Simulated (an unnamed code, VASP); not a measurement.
# Two plane-wave programs on Al3GaN4

```
Al Ga N
1.0
     2.91428    0.00000    0.00000
     0.00000    2.91428    0.00000
     0.00000    0.00000    8.26076
Al Ga N
3 1 4
Direct
  0.00000 0.00000 0.25416
  0.50000 0.50000 0.50000
  0.00000 0.00000 0.74584
  0.50000 0.50000 0.00000
  0.00000 0.00000 0.00000
  0.50000 0.50000 0.25610
  0.00000 0.00000 0.50000
  0.50000 0.50000 0.74390
```

Alike in both runs: functional PBE; k mesh 10 × 10 × 4; occupations gaussian, width 0.02 eV; no spin polarisation.

The unnamed code relaxed the structure, and its values are those at the end. VASP's run is a single point on that final structure, the one shown.

|  | VASP | unnamed code |
| --- | --- | --- |
| version | VASP 6.6.1 | unnamed code |
| potentials or method | VASP PAW PBE potentials, release 64 (Al, Ga_d, N), cutoff 520 eV | scalar-relativistic, plane waves, PAW |
| valence electrons in the cell | 42 | 42 |

```csv
,VASP,unnamed code,unnamed code less VASP
gap on the k mesh at the Fermi level (eV),2.32,2.33,+0.014
least direct gap on the mesh (eV),2.88,2.89,+0.010
pressure (GPa),0.1,0.0,-0.06
rms of the force components (eV/Å),0.008,0.001,-0.0073
```

The functional is the same, so the differences come from potentials, cutoffs and numerics.

Run times:

- unnamed code: 26 s of wall time on 1 thread of an Intel Xeon at 2.7 GHz, started by `dft run input.yaml --threads 1 --pin off --max-ram 2560MiB --backend cpu --events-out ev --progress --plain --runs-dir out`.

Each time is that of a single run on a host shared with other jobs, which can slow it. The unnamed code's time covers its whole relaxation, of 4 steps. The unnamed code was a development build. These times show the scale of the cost.
